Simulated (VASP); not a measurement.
A run of VASP 6.6.1:

INCAR

```
ALGO = Normal ; DIPOL = 0.5 0.5 0.338
EDIFF = 1E-6 ; ENCUT = 400
GGA = PE ; GGA_COMPAT = False
IDIPOL = 3 ; ISIF = 2
ISMEAR = 0 ; ISPIN = 2
IVDW = 12 ; LASPH = True
LCHARG = True ; LDIPOL = True
LELF = True ; LMAXMIX = 4
LORBIT = 11 ; LREAL = False
LVACPOTAV = True ; LVHAR = True
LWAVE = False ; MAGMOM = 0 0 0 1
NBANDS = 24 ; NELM = 200
NELMDL = -8 ; PREC = Accurate
SIGMA = 0.1
```

Contents of KPOINTS:

```
k-points
0
Gamma
  9 9 1
```

The input POSCAR:

```
HfTe2H
1.0
    3.9048266016      0.0000000000      0.0000000000
   -1.9524133008      3.3816790344      0.0000000000
    0.0000000000      0.0000000000     20.8899903394
Hf Te H
1 2 1
Direct
    0.0000000000      0.0000000000      0.2774053542
    0.3333333333      0.6666666667      0.3633314432
    0.6666666667      0.3333333333      0.1914792652
    0.3333333333      1.0000000000      0.5213018370
```

Potentials or basis: VASP PAW PBE potentials, release 64 (Hf_pv, Te, H).

Launch:

```bash
$ cat potpaw_PBE.64/Hf_pv/POTCAR potpaw_PBE.64/Te/POTCAR potpaw_PBE.64/H/POTCAR > POTCAR
$ mpirun -np 1 vasp_std > vasp.out
```

Hardware: 1 thread of Intel Xeon 8259CL (shared host).

Q: Estimate the wall time of this run.

A: Wall time 25 min on 1 thread of Intel Xeon 8259CL (shared host), peak memory 0.61 GiB. Counts: scf iterations 31, k points 41.
